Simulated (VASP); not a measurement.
The system is Li3SeF.

```
Li Se F
1.0
     0.03148    4.05309   -0.09145
     0.03153   -0.09145    4.05580
     7.84992    0.06296    0.06306
Li Se F
6 2 2
Direct
  0.94630 0.99416 0.25320
  0.95515 0.92489 0.73384
  0.58484 0.99318 0.53192
  0.55832 0.99543 0.98249
  0.00201 0.44867 0.50529
  0.01980 0.52865 0.99997
  0.52750 0.52764 0.26434
  0.45818 0.55709 0.71215
  0.95206 0.99378 0.52770
  0.99585 0.03652 0.98910
```

```yaml
Program: VASP 6.6.1
Task: relaxation of cell and atoms
Functional: PBE
Potentials_or_basis: VASP PAW PBE potentials, release 64 (Li_sv, Se, F)
Cutoff: 600 eV
k_mesh: 4 × 4 × 2
Occupations: gaussian, width 0.1 eV
Spin: no spin polarisation
```

At the start: pressure 6.3 GPa; volume 12.90 Å³/atom.

**Question.** Where does the relaxation end?

**Answer.** Over 19 steps the energy falls by 190.8 meV/atom and the volume is 12.71 Å³/atom (-1.5 %); space group P1 (No. 1, to 0.1 Å) before, Pm-3m (No. 221, to 0.1 Å).

Step by step:
| step | energy change (eV) | largest force (eV/Å) | pressure (GPa) | volume (Å³) |
| --- | --- | --- | --- | --- |
| 1 | 0.0000 | 4.7389 | 6.26 | 128.96 |
| 2 | -1.2599 | 1.2142 | -1.49 | 138.54 |
| 3 | -1.2755 | 1.1542 | -1.81 | 139.30 |
| 4 | -1.2922 | 1.0438 | -2.36 | 140.84 |
| 5 | -1.2942 | 1.0050 | -2.55 | 141.42 |
| 6 | -1.4944 | 0.7430 | -1.84 | 137.29 |
| 7 | -1.7158 | 0.5226 | 1.60 | 125.31 |
| 8 | -1.7237 | 0.4269 | 0.87 | 127.26 |
| 9 | -1.7934 | 0.2996 | 0.26 | 128.02 |
| 10 | -1.8490 | 0.1892 | -0.62 | 129.54 |
| 11 | -1.8716 | 0.1604 | -0.06 | 127.71 |
| 12 | -1.8789 | 0.1475 | 0.58 | 125.89 |
| 13 | -1.8935 | 0.1034 | 0.15 | 126.85 |
| 14 | -1.8970 | 0.1102 | -0.13 | 127.56 |
| 15 | -1.9032 | 0.0504 | -0.02 | 127.26 |
| 16 | -1.9043 | 0.0670 | 0.05 | 127.06 |
| 17 | -1.9069 | 0.0360 | 0.00 | 127.16 |
| 18 | -1.9076 | 0.0310 | -0.04 | 127.25 |
| 19 | -1.9083 | 0.0138 | 0.04 | 127.06 |

Final structure:
```
Li Se F
1.0
    -0.00004    3.98972    0.00166
    -0.00078   -0.00082    3.98990
     7.98158   -0.00099    0.00097
Li Se F
6 2 2
Direct
  0.99889 0.99922 0.24992
  0.99981 0.99988 0.74996
  0.49850 0.00082 0.49995
  0.50054 0.00221 0.99956
  0.99913 0.49944 0.49992
  0.00309 0.50066 0.00004
  0.50041 0.49899 0.25033
  0.49980 0.49959 0.75003
  0.99906 0.99901 0.50025
  0.00078 0.00018 0.00003
```

Caveat: the cutoff is under 1.25 times the usual one of these potentials, so pressure, stress and relaxed cells hold a basis-set (Pulay) error.

Timing: the PBE cell relaxation behind this (10 atoms in its input) took 14 min of wall time on one MPI rank of Intel Xeon Platinum 8259CL (Skylake/Cascade Lake). Launch command: `mpirun -np 1 vasp_std > vasp.out`. The host was shared with other jobs.
